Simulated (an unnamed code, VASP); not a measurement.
## One calculation of Ta4O, two programs

```
Ta O
1.0
     3.20348    0.00000    0.00000
     0.00000    3.20348    0.00000
     0.00000    0.00000    7.37794
Ta O
4 1
Direct
  0.00000 0.00000 0.50000
  0.50000 0.50000 0.78147
  0.50000 0.50000 0.21853
  0.00000 0.00000 0.00000
  0.50000 0.50000 0.50000
```

Alike in both runs: task relaxation of cell and atoms; functional PBEsol; k mesh 12 × 12 × 6; occupations gaussian, width 0.1 eV; no spin polarisation.

```csv
,VASP,unnamed code
version,VASP 6.6.1,unnamed code
potentials or method,"VASP PAW PBE potentials, release 64 (Ta_pv, O)","scalar-relativistic, plane waves, PAW"
plane-wave cutoff (eV),600,420
valence electrons in the cell,50,58
```

|  | VASP | unnamed code | unnamed code less VASP |
| --- | --- | --- | --- |
| gap on the k mesh at the Fermi level, each at its own relaxed structure (eV) | none | none | - |
| relaxed volume (Å³/atom) | 15.16 | 15.14 | -0.022 |
| relaxed length of the cell vector where the two differ most in proportion (Å) | 7.346 | 7.342 | -0.0039 |

VASP's potentials were made for PBE, not for PBEsol. A gap of «none» marks a metal or a gap that the smearing closes. VASP's potentials hold 50 valence electrons a cell and the unnamed code's 58, so a difference there can come from the potentials and not from the codes.

Neither program's run includes spin-orbit coupling.

Run times:

- unnamed code: 14 s of wall time on 2 threads of an AMD EPYC 9R45 (Zen 5), started by `dft run input.yaml --threads 2 --pin off --max-ram 5120MiB --backend cpu --events-out ev --progress --plain --runs-dir out`.

Each time is that of a single run on a shared host, so it is rough. The unnamed code's time covers its whole relaxation, of 6 steps. The unnamed code was a development build. These times show the scale of the cost.
